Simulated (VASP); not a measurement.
# KCl (P1) in VASP: a series of runs

KCl is run at these levels: PBEsol; tasks: single point.

Program: VASP 6.6.1. These are calculated values, not measurements. Logs are shortened: lines on timing, memory, paths and dates and some standing lists are left out, and cuts for length are marked.

## 1. The cell of the first run

The typed cell holds 4 atoms: a = 4.413 Å, b = 4.413 Å, c = 7.644 Å, α = 73.22°, β = 73.22°, γ = 60.00°.

## 2. Single point, PBEsol (atoms displaced along several vibrational modes)

Input file INCAR:

```
SYSTEM = KCl
ALGO = Normal ; EDIFF = 1E-6
ENCUT = 520 ; GGA = PS
ISIF = 2 ; ISMEAR = 0
LASPH = .TRUE. ; LCHARG = .FALSE.
LREAL = .FALSE. ; LWAVE = .FALSE.
NBANDS = 24 ; NELM = 60
PREC = Accurate ; SIGMA = 0.05
```

Input file KPOINTS:

```
k-points
0
G
  6 6 6
  0 0 0
```

Input file POSCAR:

```
KCl
1.0
    0.0000000000     -3.1207041401     -3.1207041401
   -3.1207041401      0.0000000000     -3.1207041401
    3.1207041401      3.1207041401     -6.2414082803
K Cl
2 2
Direct
    0.5068452484      0.5145020855      0.4918648831
    0.0419654531      0.9692276807     -0.0081351169
    0.7230829979      0.7589723340      0.7589723340
    0.2230829979      0.2589723340      0.2589723340
```

Potentials or basis: VASP PAW PBE potentials, release 64 (K_sv, Cl).

On the command line:

```bash
cat potpaw_PBE.64/K_sv/POTCAR potpaw_PBE.64/Cl/POTCAR > POTCAR
mpirun -np 1 vasp_std > vasp.out
```

OUTCAR:

```text
SYSTEM = KCl
   EDIFF = 1E-6
   ENCUT = 520
   GGA = PS
   ISIF = 2
   ISMEAR = 0
   LASPH = .TRUE.
   LREAL = .FALSE.
   NELM = 60
   PREC = Accurate

 ion  position               nearest neighbor table
   1  0.507  0.515  0.492-   4 2.96   4 3.05   3 3.11   4 3.14   3 3.20
   2  0.042  0.969  0.992-   3 2.85   4 3.06   3 3.12   4 3.15   3 3.20
   3  0.723  0.759  0.759-   2 2.85   1 3.11   2 3.12   1 3.20   2 3.20
   4  0.223  0.259  0.259-   1 2.96   1 3.05   2 3.06   1 3.14   2 3.15

  LATTYP: Found a trigonal (rhomboedric) cell.
 ALAT       =     7.6441327815
 COS(alpha) =     0.8333333333

  Lattice vectors:

 A1 = (   3.1207041401,   6.2414082802,  -3.1207041402)
 A2 = (   6.2414082802,   3.1207041401,  -3.1207041402)
 A3 = (   3.1207041401,   3.1207041401,  -6.2414082803)

Analysis of symmetry for initial positions (statically):
=====================================================================
 Subroutine PRICEL returns:
 Original cell was already a primitive cell.

 Routine SETGRP: Setting up the symmetry group for a
 trigonal (rhombohedral) supercell.

 Subroutine GETGRP returns: Found  1 space group operations
 (whereof  1 operations were pure point group operations)
 out of a pool of 12 trial point group operations.

The static configuration has the point symmetry C_1 .

Analysis of symmetry for dynamics (positions and initial velocities):
=====================================================================
 Subroutine PRICEL returns:
 Original cell was already a primitive cell.

 Routine SETGRP: Setting up the symmetry group for a
 trigonal (rhombohedral) supercell.

 Subroutine GETGRP returns: Found  1 space group operations
 (whereof  1 operations were pure point group operations)
 out of a pool of 12 trial point group operations.

The dynamic configuration has the point symmetry C_1 .

 Subroutine INISYM returns: Found  1 space group operations
 (whereof  1 operations are pure point group operations),
 and found     1 'primitive' translations

----------------------------------------------------------------------------------------

                                     Primitive cell

  volume of cell :     121.5676

  direct lattice vectors                    reciprocal lattice vectors
     0.000000000 -3.120704140 -3.120704140     0.080110125 -0.240330376 -0.080110125
    -3.120704140  0.000000000 -3.120704140    -0.240330376  0.080110125 -0.080110125
     3.120704140  3.120704140 -6.241408280     0.080110125  0.080110125 -0.080110125

  length of vectors
     4.413342119  4.413342119  7.644132782     0.265695228  0.265695228  0.138754807

  position of ions in fractional coordinates (direct lattice)
     0.506845248  0.514502085  0.491864883
     0.041965453  0.969227681  0.991864883
     0.723082998  0.758972334  0.758972334
     0.223082998  0.258972334  0.258972334

  ion indices of the primitive-cell ions
   primitive index   ion index
                 1           1
                 2           2
                 3           3
                 4           4

----------------------------------------------------------------------------------------

 KPOINTS: k-points

Automatic generation of k-mesh.
 Grid dimensions read from file:
 generate k-points for:    6    6    6

 Generating k-lattice:

  Cartesian coordinates                     Fractional coordinates (reciprocal lattice)
     0.013351688 -0.040055063 -0.013351688     0.166666667  0.000000000  0.000000000
    -0.040055063  0.013351688 -0.013351688     0.000000000  0.166666667  0.000000000
     0.013351688  0.013351688 -0.013351688     0.000000000  0.000000000  0.166666667

  Length of vectors
     0.044282538  0.044282538  0.023125801

  Shift w.r.t. Gamma in fractional coordinates (k-lattice)
     0.000000000  0.000000000  0.000000000

 Subroutine IBZKPT returns following result:
 ===========================================

 Found    112 irreducible k-points:

 Following reciprocal coordinates:
            Coordinates               Weight
  0.000000  0.000000  0.000000      1.000000
  0.166667  0.000000  0.000000      2.000000
  0.000000  0.166667  0.000000      2.000000
 -0.166667 -0.166667 -0.166667      2.000000
  0.333333  0.000000  0.000000      2.000000
  0.000000  0.333333  0.000000      2.000000
[... 16 lines left out ...]
 -0.166667  0.500000  0.000000      2.000000
 -0.333333  0.500000  0.500000      2.000000
 [... further k-points ...]
   k-points           NKPTS =    112   k-points in BZ     NKDIM =    112   number of bands    NBANDS=     24
   number of dos      NEDOS =    301   number of ions     NIONS =      4
   total plane-waves  NPLWV =  77760
   dimension x,y,z NGX =    36 NGY =   36 NGZ =   60
   dimension x,y,z NGXF=    72 NGYF=   72 NGZF=  120
   ions per type =               2   2
   NGX,Y,Z   is equivalent  to a cutoff of  13.56, 13.56, 13.05 a.u.
   NGXF,Y,Z  is equivalent  to a cutoff of  27.12, 27.12, 26.10 a.u.
 SYSTEM =  KCl
   PREC   = accura    normal or accurate (medium, high low for compatibility)
   ISTART =      0    job   : 0-new  1-cont  2-samecut
   ICHARG =      2    charge: 1-file 2-atom 10-const
   ISPIN  =      1    spin polarized calculation?
   LNONCOLLINEAR =      F non collinear calculations
   LSORBIT =      F    spin-orbit coupling
   LASPH  =      T    aspherical Exc in radial PAW
   ENCUT  =  520.0 eV  38.22 Ry    6.18 a.u.   8.21  8.21 14.21*2*pi/ulx,y,z
   NELM   =     60;   NELMIN=  2; NELMDL= -5     # of ELM steps
   EDIFF  = 0.1E-05   stopping-criterion for ELM
   LREAL  =      F    real-space projection
   EDIFFG = 0.1E-04   stopping-criterion for IOM
   NSW    =      0    number of steps for IOM
   IBRION =     -1    ionic relax: 0-MD 1-quasi-New 2-CG
   NFREE  =      0    steps in history (QN), initial steepest desc. (CG)
   ISIF   =      2    stress and relaxation
   ISYM   =      2    0-nonsym 1-usesym 2-fastsym
   POTIM  = 0.5000    time-step for ionic-motion
   TEBEG  =    0.0;   TEEND  =   0.0 temperature during run
   PSTRESS=    0.0 pullay stress
   NELECT =      32.0000    total number of electrons
   NUPDOWN=      -1.0000    fix difference up-down
   EMIN   =  10.00;   EMAX   =-10.00  energy-range for DOS
   EFERMI =   0.00;   METHOD = LEGACY
   ISMEAR =     0;   SIGMA  =   0.05  broadening in eV -4-tet -1-fermi 0-gaus
   EFERMI_NEDOS =   21; number of points for ismear=-14 and -15
   IALGO  =     38    algorithm
   IMIX   =      4    mixing-type and parameters
     AMIX     =   0.40;   BMIX     =  1.00
     AMIX_MAG =   1.60;   BMIX_MAG =  1.00
  volume/ion in A,a.u.               =      30.39       205.09
  Fermi-wavevector in a.u.,A,eV,Ry     =   1.049185  1.982673 14.977157  1.100790
  Thomas-Fermi vector in A             =   2.184138
   LORBIT       =      0    0 simple, 1 ext, 2 COOP (PROOUT), +10 PAW based schemes
   GGA     = PS    functional components
   LHFCALC =     F    Hartree Fock is set to
   AEXX    =    0.0000 exact exchange contribution
   IVDW    =     0    specifies the selected vdW correction
   LEPSILON=     F    determine dielectric tensor
   LRPA    =     F    only Hartree local field effects (RPA)
 non-spin polarized calculation
 Gauss-broadening in eV      SIGMA  =   0.05
  energy-cutoff  :      520.00
  volume of cell :      121.57
 maximum number of plane-waves:      3292
 NGX is ok and might be reduce to    36

 number of electron      32.0000002 magnetization

 Free energy of the ion-electron system (eV)
  ---------------------------------------------------
  ext. energy  EPLUGINS =         0.00000000
  ---------------------------------------------------
  free energy    TOTEN  =       -13.96614492 eV

  energy without entropy =      -13.96614492  energy(sigma->0) =      -13.96614492

 E-fermi :  -1.6150     XC(G=0):  -7.8174

 val. band max:       -1.8245466498   @ k =   0.0000   0.0000   0.0000
 cond. band min:       3.2899681154   @ k =   0.0000   0.0000   0.0000
 fundamental gap:      5.1145147652
 Fermi energy:        -1.6149566337

 k-point     1 :       0.0000    0.0000    0.0000
  band No.  band energies     occupation
      1     -28.7802      2.00000
      2     -28.7593      2.00000
      3     -14.1449      2.00000
      4     -13.9503      2.00000
      5     -12.3253      2.00000
      6     -12.3192      2.00000
[... 16 lines left out ...]
     23       7.4229      0.00000
     24       7.5195      0.00000

 k-point     2 :       0.1667    0.0000    0.0000
  band No.  band energies     occupation
      1     -28.7776      2.00000
      2     -28.7577      2.00000
      3     -14.0923      2.00000
      4     -13.9960      2.00000
      5     -12.3688      2.00000
      6     -12.3279      2.00000
[... 16 lines left out ...]
     23       7.6460      0.00000
     24       8.0148      0.00000

 k-point     3 :       0.0000    0.1667    0.0000
  band No.  band energies     occupation
      1     -28.7776      2.00000
      2     -28.7578      2.00000
      3     -14.0914      2.00000
      4     -13.9924      2.00000
      5     -12.3595      2.00000
      6     -12.3311      2.00000
[... 16 lines left out ...]
     23       7.6975      0.00000
     24       8.0346      0.00000

 k-point     4 :      -0.1667   -0.1667   -0.1667
  band No.  band energies     occupation
      1     -28.7776      2.00000
      2     -28.7577      2.00000
      3     -14.0918      2.00000
      4     -13.9922      2.00000
      5     -12.3589      2.00000
      6     -12.3325      2.00000
[... 16 lines left out ...]
     23       7.7137      0.00000
     24       8.0166      0.00000

 k-point     5 :       0.3333    0.0000    0.0000
  band No.  band energies     occupation
      1     -28.7723      2.00000
      2     -28.7546      2.00000
      3     -14.0503      2.00000
      4     -14.0090      2.00000
      5     -12.4321      2.00000
      6     -12.3449      2.00000
[... 16 lines left out ...]
     23       8.1480      0.00000
     24       8.2778      0.00000

 k-point     6 :       0.0000    0.3333    0.0000
  band No.  band energies     occupation
      1     -28.7724      2.00000
      2     -28.7548      2.00000
      3     -14.0374      2.00000
      4     -14.0086      2.00000
      5     -12.4218      2.00000
      6     -12.3484      2.00000
[... 16 lines left out ...]
     23       8.0859      0.00000
     24       8.2713      0.00000
[... 379 lines left out ...]
 k-point    21 :      -0.3333    0.1667    0.1667
  band No.  band energies     occupation
      1     -28.7697      2.00000
      2     -28.7531      2.00000
      3     -14.0327      2.00000
      4     -14.0060      2.00000
      5     -12.4075      2.00000
      6     -12.3773      2.00000
[... 16 lines left out ...]
     23       8.2358      0.00000
     24       8.7266      0.00000

 k-point    22 :      -0.1667    0.3333   -0.1667
  band No.  band energies     occupation
      1     -28.7698      2.00000
      2     -28.7532      2.00000
      3     -14.0205      2.00000
      4     -14.0090      2.00000
      5     -12.4069      2.00000
      6     -12.3790      2.00000
[... 16 lines left out ...]
     23       8.2731      0.00000
     24       8.6234      0.00000

 k-point    23 :      -0.1667    0.5000    0.0000
  band No.  band energies     occupation
      1     -28.7698      2.00000
      2     -28.7532      2.00000
      3     -14.0203      2.00000
      4     -14.0046      2.00000
      5     -12.4034      2.00000
      6     -12.3896      2.00000
[... 16 lines left out ...]
     23       8.3491      0.00000
     24       8.8910      0.00000

 k-point    24 :      -0.3333    0.5000    0.5000
  band No.  band energies     occupation
      1     -28.7698      2.00000
      2     -28.7532      2.00000
      3     -14.0215      2.00000
      4     -14.0040      2.00000
      5     -12.3973      2.00000
      6     -12.3937      2.00000
[... 16 lines left out ...]
     23       8.3348      0.00000
     24       8.8854      0.00000

 [... further k-points ...]

------------------------ aborting loop because EDIFF is reached ----------------------------------------

  FORCE on cell =-STRESS in cart. coord.  units (eV):
  Direction    XX          YY          ZZ          XY          YZ          ZX
  --------------------------------------------------------------------------------------
  -------------------------------------------------------------------------------------
  Total        0.0798171      1.0519037     -0.0104018      0.0251025      0.0011792     -0.0082914
  in kB        1.0519346     13.8633695     -0.1370886      0.3308331      0.0155415     -0.1092747
  external PRESSURE =       4.9260718 kB  Pullay stress =       0.0000000 kB

 VOLUME and BASIS-vectors are now :
 -----------------------------------------------------------------------------
  energy-cutoff  :      520.00
  volume of cell :      121.57
      direct lattice vectors                 reciprocal lattice vectors
     0.000000000 -3.120704140 -3.120704140     0.080110125 -0.240330376 -0.080110125
    -3.120704140  0.000000000 -3.120704140    -0.240330376  0.080110125 -0.080110125
     3.120704140  3.120704140 -6.241408280     0.080110125  0.080110125 -0.080110125

 POSITION                                       TOTAL-FORCE (eV/Angst)
 -----------------------------------------------------------------------------------
     -0.07064     -0.04675     -6.25725         0.101660      0.223617      0.022546
      0.07064      2.96436     -9.34627        -0.093097      0.461547     -0.020685
      0.00000      0.11200     -9.36211        -0.006192     -0.439884     -0.007475
      0.00000      0.11200     -3.12070        -0.002371     -0.245280      0.005614
 -----------------------------------------------------------------------------------
    total drift:                               -0.000213     -0.000915     -0.000034

  FREE ENERGIE OF THE ION-ELECTRON SYSTEM (eV)
  ---------------------------------------------------
  free  energy   TOTEN  =       -13.9661449232 eV

  energy  without entropy=      -13.9661449232  energy(sigma->0) =      -13.96614492
```

Run time: 5.5 min. Hardware: 1 thread of Intel Xeon Platinum 8375C at 2.90GHz (Ice Lake), shared host; peak memory 0.43 GiB.

What came out:

- Free energy: -13.9661 eV
- Pressure: 0.5 GPa
- Largest force: 0.471 eV/Å
- Band gap on the k mesh: 5.11 eV

Forces on the atoms (eV/Å):
```
K    0.102  0.224  0.023
K   -0.093  0.462 -0.021
Cl  -0.006 -0.440 -0.007
Cl  -0.002 -0.245  0.006
```

Caveat: the cell differs from its parent crystal (atoms displaced along several vibrational modes); the PAW data sets were made with another functional, which shifts forces and pressure a little.

## 3. Single point, PBEsol (atoms displaced along several vibrational modes)

Input file INCAR:

```
  ALGO = Normal
  EDIFF = 1E-6
  ENCUT = 520
  GGA = PS
  ISIF = 2
  ISMEAR = 0
  LASPH = T
  LCHARG = F
  LREAL = F
  LWAVE = F
  NBANDS = 24
  NELM = 60
  PREC = Accurate
  SIGMA = 0.05
```

Input file KPOINTS:

```
k-points
0
Gamma
  6 6 6
```

POSCAR: that of step 2 with these lines changed.

```diff
@@ -8,4 +8,4 @@
 Direct
-    0.5068452484      0.5145020855      0.4918648831
-    0.0419654531      0.9692276807     -0.0081351169
+    0.4366048388      0.6050508951      0.4918648831
+    0.1122058627      0.8786788711     -0.0081351169
     0.7230829979      0.7589723340      0.7589723340
```

Potentials or basis: VASP PAW PBE potentials, release 64 (K_sv, Cl).

On the command line:

```bash
cat potpaw_PBE.64/K_sv/POTCAR potpaw_PBE.64/Cl/POTCAR > POTCAR
mpirun -np 1 vasp_std > vasp.out
```

Run time: 6.1 min. Hardware: 1 thread of Intel Xeon Platinum 8259CL at 2.50GHz (Skylake/Cascade Lake), shared host; peak memory 0.43 GiB.

It converged, with:

```
Free energy            : -13.6176 eV
Pressure               : 2.1 GPa
Largest force          : 1.202 eV/Å
Band gap on the k mesh : 5.11 eV
```

Forces on the atoms (eV/Å):
```
K    0.725 -0.098  0.095
K   -0.473  1.104 -0.051
Cl  -0.126 -1.021 -0.062
Cl  -0.126  0.015  0.017
```

Stress tensor (GPa, compression positive):
```
 3.15  0.98 -0.28
 0.98  3.30  0.05
-0.28  0.05 -0.01
```

Levels at points of the mesh, in eV from the valence-band top:
| k point | band 14 | band 15 | band 16 | band 17 | band 18 | band 19 |
| --- | --- | --- | --- | --- | --- | --- |
| (0.00, 0.00, 0.00) | -0.05 | -0.02 | 0.00 | 5.11 | 7.21 | 8.08 |
| (0.50, 0.00, 0.00) | -0.33 | -0.31 | -0.20 | 7.32 | 7.37 | 7.96 |
| (0.00, 0.50, 0.00) | -0.36 | -0.32 | -0.18 | 7.24 | 7.52 | 8.02 |
| (0.50, 0.50, 0.50) | -0.37 | -0.29 | -0.18 | 7.19 | 7.55 | 8.10 |
| (0.50, 0.50, 0.00) | -0.25 | -0.21 | -0.19 | 6.68 | 7.25 | 8.06 |
| (0.00, 0.50, 0.50) | -0.32 | -0.25 | -0.15 | 6.54 | 7.49 | 8.37 |
| (0.50, 0.00, 0.50) | -0.30 | -0.24 | -0.13 | 6.54 | 7.38 | 8.26 |
| (0.00, 0.00, 0.50) | -0.21 | -0.09 | -0.05 | 6.32 | 6.39 | 7.84 |

Caveat: the cell differs from its parent crystal (atoms displaced along several vibrational modes); the PAW data sets were made with another functional, which shifts forces and pressure a little. A k mesh can miss the band edges.

## 4. Single point, PBEsol (atoms displaced along several vibrational modes)

Input file INCAR:

```
PREC = Accurate
ENCUT = 520
EDIFF = 1E-6
ISMEAR = 0
SIGMA = 0.05
LREAL = F
LASPH = T
NELM = 100
ALGO = Normal
ISIF = 2
LWAVE = F
LCHARG = T
GGA = PS
LELF = T
LVHAR = T
NBANDS = 24
```

Input file KPOINTS:

```
Automatic mesh
0
Gamma
  6 6 6
```

Input file POSCAR:

```
KCl
1.0
    0.0000000000     -3.1207041401     -3.1207041401
   -3.1207041401      0.0000000000     -3.1207041401
    3.1207041401      3.1207041401     -6.2414082803
K Cl
2 2
Direct
    0.4268426985      0.6083049419      0.4951189298
    0.1024437224      0.8819329178     -0.0048810702
    0.7338497987      0.7553834004      0.7553834004
    0.2338497987      0.2553834004      0.2553834004
```

On the command line:

```bash
cat potpaw_PBE.64/K_sv/POTCAR potpaw_PBE.64/Cl/POTCAR > POTCAR
mpirun -np 1 vasp_std > vasp.out
```

Wall time 7.9 min (1 thread of Intel Xeon Platinum 8259CL at 2.50GHz (Skylake/Cascade Lake), shared host); peak memory 0.43 GiB.

It converged, with:

| Item | Value |
| --- | --- |
| Free energy | -13.6837 eV |
| Pressure | 1.9 GPa |
| Largest force | 0.941 eV/Å |
| Band gap on the k mesh | 5.10 eV |

Forces in eV/Å, atoms in the order of the input:
```
K    0.709 -0.196  0.091
K   -0.562  0.752 -0.066
Cl  -0.069 -0.573 -0.036
Cl  -0.078  0.017  0.010
```

Stress tensor (GPa, compression positive):
```
 3.24  0.90 -0.29
 0.90  2.33  0.03
-0.29  0.03  0.03
```

Levels at points of the mesh, in eV from the valence-band top:
```tsv
k point	band 12	band 13	band 14	band 15	band 16	band 17	band 18	band 19	band 20	band 21
(0.00, 0.00, 0.00)	-0.33	-0.27	-0.06	-0.03	0.00	5.10	7.19	8.04	8.39	8.62
(0.50, 0.00, 0.00)	-0.76	-0.45	-0.36	-0.34	-0.21	7.32	7.35	8.00	8.31	9.55
(0.00, 0.50, 0.00)	-0.77	-0.46	-0.38	-0.36	-0.21	7.27	7.45	8.02	8.34	9.53
(0.50, 0.50, 0.50)	-0.78	-0.41	-0.38	-0.29	-0.22	7.23	7.45	8.10	8.24	9.86
(0.50, 0.50, 0.00)	-0.67	-0.37	-0.27	-0.23	-0.18	6.62	7.24	8.08	8.60	10.04
(0.00, 0.50, 0.50)	-0.62	-0.40	-0.35	-0.25	-0.16	6.48	7.49	8.39	8.76	9.48
(0.50, 0.00, 0.50)	-0.64	-0.38	-0.33	-0.26	-0.15	6.52	7.38	8.25	8.69	9.53
(0.00, 0.00, 0.50)	-0.61	-0.26	-0.23	-0.10	-0.06	6.33	6.37	7.83	7.88	9.12
```

Caveat: the cell differs from its parent crystal (atoms displaced along several vibrational modes); the PAW data sets were made with another functional, which shifts forces and pressure a little.

## 5. The runs side by side

| cell | gap on the mesh (eV) | pressure (GPa) | largest force (eV/Å) |
| --- | --- | --- | --- |
| as given, atomic positions A | 5.11 | 0.5 | 0.47 |
| as given, atomic positions B | 5.11 | 2.1 | 1.20 |
| as given, atomic positions C | 5.10 | 1.9 | 0.94 |

Alike in all rows: task single point; level PBEsol; potentials or basis VASP PAW PBE potentials, release 64 (K_sv, Cl); no spin polarisation; k mesh 6 × 6 × 6; cutoff (eV) 520; smearing gaussian 0.05 eV.

Caveats: the PAW data sets were made with another functional, which shifts forces and pressure a little.

Absolute energies hang on the potentials; compare differences alone.
